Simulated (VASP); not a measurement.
## YN: electric field gradients with PBE

YN:

```
Y N
1.0
     0.00000    2.47059    2.47059
     2.47059    0.00000    2.47059
     2.47059    2.47059    0.00000
Y N
1 1
Direct
  0.00000 0.00000 0.00000
  0.50000 0.50000 0.50000
```

* Program: VASP 6.6.1
* Task: electric field gradients
* Functional: PBE
* Potentials or basis: VASP PAW PBE potentials, release 64 (Y_sv, N)
* Cutoff: 520 eV
* k mesh: 9 × 9 × 9
* Occupations: fermi-dirac, width 0.03 eV
* Spin: no spin polarisation
* Dipole correction: no
* Further INCAR settings: ALGO = Normal; EDIFF = 1e-08; NBANDS = 15

```yaml
Pressure: -3.4 GPa
Band_gap_on_the_k_mesh: 0.30 eV (least direct gap 0.73 eV)
Largest_electric_field_gradient_by_atom: under 0.05 V/Å² on every atom
```

Levels at points of the mesh, in eV from the valence-band top:
```csv
k point,band 4,band 5,band 6,band 7,band 8,band 9,band 10,band 11,band 12,band 13
"(0.00, 0.00, 0.00)",-20.64,-12.83,0.00,0.00,0.00,3.09,3.09,3.09,3.87,4.99
```

Run time: 20 s on 1 thread of AMD EPYC 7R13 Processor (Zen 3), with other jobs on the host, peak memory 0.15 GiB.

Caveat: the cell stands under tension; semilocal functionals underestimate gaps, and a narrow one can read as zero; an odd mesh through Γ misses points on the zone boundary, where band edges can lie.
